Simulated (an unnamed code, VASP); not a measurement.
# Two plane-wave programs on Te2Mo

```
Te Mo
1.0
     3.64737    0.00000    0.00000
    -1.82368    3.15871    0.00000
     0.00000    0.00000   17.97347
Te Mo
2 1
Direct
  0.33333 0.66667 0.89680
  0.33333 0.66667 0.10320
  0.00000 0.00000 0.00000
```

Alike in both runs: task single point; functional PBE; k mesh 12 × 12 × 2; occupations gaussian, width 0.05 eV; no spin polarisation.

```csv
,VASP,unnamed code
version,VASP 6.6.1,unnamed code
potentials or method,"VASP PAW PBE potentials, release 64 (Te, Mo_sv)","scalar-relativistic, plane waves, PAW"
plane-wave cutoff (eV),520,420
valence electrons in the cell,26,46
```

|  | VASP | unnamed code | unnamed code less VASP |
| --- | --- | --- | --- |
| gap on the k mesh at the Fermi level (eV) | 0.96 | 0.96 | 0.000 |
| least direct gap on the mesh (eV) | 0.96 | 0.96 | 0.000 |
| rms of the force components (eV/Å) | 0.440 | 0.445 | +0.0047 |

Atom by atom the forces differ by 0.005 eV/Å (rms over components). With one functional, cell and mesh, what is left measures potentials, basis and numerics. VASP's potentials hold 26 valence electrons a cell and the unnamed code's 46, so a difference there can come from the potentials and not from the codes. The unnamed code's warnings: xc potential rough in thin density.

Spin-orbit coupling is off throughout.

Cost of the runs:

- unnamed code: 45 s of wall time on 1 thread of an Arm Neoverse N1, started by `dft run input.yaml --threads 1 --pin off --max-ram 2048MiB --backend cpu --events-out ev --progress --plain --runs-dir out`.

Each run was timed once on a shared host, so it is rough. A run may also have computed things that aren't shown. The unnamed code was a development build.
